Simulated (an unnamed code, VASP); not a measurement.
## CoSn3 in VASP and in the unnamed code

Contents of INCAR:

```
SYSTEM = CoSn3
ALGO = Fast ; EDIFF = 1E-6
ENCUT = 520 ; GGA = PS
ISIF = 2 ; ISMEAR = 0
LASPH = .TRUE. ; LCHARG = .FALSE.
LREAL = .FALSE. ; LWAVE = .FALSE.
NBANDS = 34 ; NELM = 60
PREC = Accurate ; SIGMA = 0.1
```

Contents of KPOINTS:

```
k-points
0
G
  10 10 10
  0 0 0
```

POSCAR

```
CoSn3
1.0
    4.0824299244      0.0000000000      0.0000000000
    0.0000000000      4.0824299244      0.0000000000
    0.0000000000      0.0000000000      4.0824299244
Sn Co
3 1
Direct
    0.0000000000      0.5000000000      0.5000000000
    0.5000000000      0.0000000000      0.5000000000
    0.5000000000      0.5000000000      0.0000000000
    0.0000000000      0.0000000000      0.0000000000
```

Input for the unnamed code:

```yaml
crystal:
  lattice:
    - [4.0824299244, 0.0, 0.0]
    - [0.0, 4.0824299244, 0.0]
    - [0.0, 0.0, 4.0824299244]
  atoms:
    - { symbol: Sn, position: [0.0, 0.5, 0.5] }
    - { symbol: Sn, position: [0.5, 0.0, 0.5] }
    - { symbol: Sn, position: [0.5, 0.5, 0.0] }
    - { symbol: Co, position: [0.0, 0.0, 0.0] }
basis:
  ecutwfc: 420
kpoints:
  mp_grid: { grid: [10, 10, 10] }
hamiltonian:
  xc: pbesol
scf:
  occupations: { method: gaussian, width: 0.1 }
  lower_state_search: "off"
output:
  forces: true
  stress: true
  eigenvalues: true
```

Alike in both runs: task single point; functional PBEsol; k mesh 10 × 10 × 10; occupations gaussian, width 0.1 eV; no spin polarisation.

|  | VASP | unnamed code |
| --- | --- | --- |
| version | VASP 6.6.1 | unnamed code |
| potentials or method | VASP PAW PBE potentials, release 64 (Sn_d, Co) | scalar-relativistic, plane waves, PAW |
| plane-wave cutoff (eV) | 520 | 420 |
| valence electrons in the cell | 51 | 59 |

```csv
,VASP,unnamed code,unnamed code less VASP
gap on the k mesh at the Fermi level (eV),none,none,-
pressure (GPa),26.2,26.3,+0.09
```

VASP's potentials were made for PBE, not for PBEsol. A gap of «none» marks a metal or a gap that the smearing closes. VASP's potentials hold 51 valence electrons a cell and the unnamed code's 59, so a difference there can come from the potentials and not from the codes.

How long it took:

- unnamed code: 6 s of wall time on 1 thread of an Intel Xeon Platinum 8375C (Ice Lake), started by `dft run input.yaml --threads 1 --pin off --max-ram 2560MiB --backend cpu --events-out ev --progress --plain --runs-dir out`.

Each time is that of a single run on a host shared with other jobs, which can slow it. A time includes anything else that the run computed. The unnamed code was a development build.
